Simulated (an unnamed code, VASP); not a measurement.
**Two plane-wave programs on C4N**

```
C N
1.0
     3.01971   -3.62137    0.00000
     3.01971    3.62137    0.00000
     0.00000    0.00000    2.75166
C N
4 1
Direct
  0.73274 0.26726 0.50000
  0.28356 0.28356 0.00000
  0.71644 0.71644 0.00000
  0.26726 0.73274 0.50000
  0.50000 0.50000 0.50000
```

Change from the starting cell: species swapped into the FeCl4 type (Cmmm, No. 65).

Alike in both runs: task relaxation of cell and atoms; functional PBE; k mesh 4 × 4 × 6; occupations gaussian, width 0.1 eV; no spin polarisation.

|  | VASP | unnamed code |
| --- | --- | --- |
| version | VASP 6.6.1 | unnamed code |
| potentials or method | VASP PAW PBE potentials, release 64 (C, N), cutoff 600 eV | scalar-relativistic, plane waves, PAW |
| valence electrons in the cell | 21 | 21 |

```tsv
	VASP	unnamed code	unnamed code less VASP
gap on the k mesh at the Fermi level, each at its own relaxed structure (eV)	none	none	-
relaxed volume (Å³/atom)	9.42	10.54	+1.125
relaxed cell length with the largest relative difference (Å)	4.533	4.930	+0.3965
```

A gap of «none» marks a metal or a gap that the smearing closes. One of these differences is far larger than is usual between the two programs; its cause wasn't traced.

The k mesh is coarse, so the values compare programs but aren't converged. Noted on VASP's run: the volume moved by over 15 %.

How long it took:

|  | VASP | unnamed code |
| --- | --- | --- |
| wall time | not given | 45 s |
| run on | 1 core | 1 thread |
| processor | Intel Xeon 6975P-C | Intel Xeon Platinum 8488C (Sapphire Rapids) |
| launch command | `mpirun -np 1 vasp_std > vasp.out` | `dft run input.yaml --threads 1 --pin off --max-ram 2560MiB --backend cpu --events-out ev --progress --plain --runs-dir out` |

Each run was timed once on a shared host, so it is rough. The unnamed code's time covers its whole relaxation, of 37 steps. The unnamed code was a development build. These times show the scale of the cost.
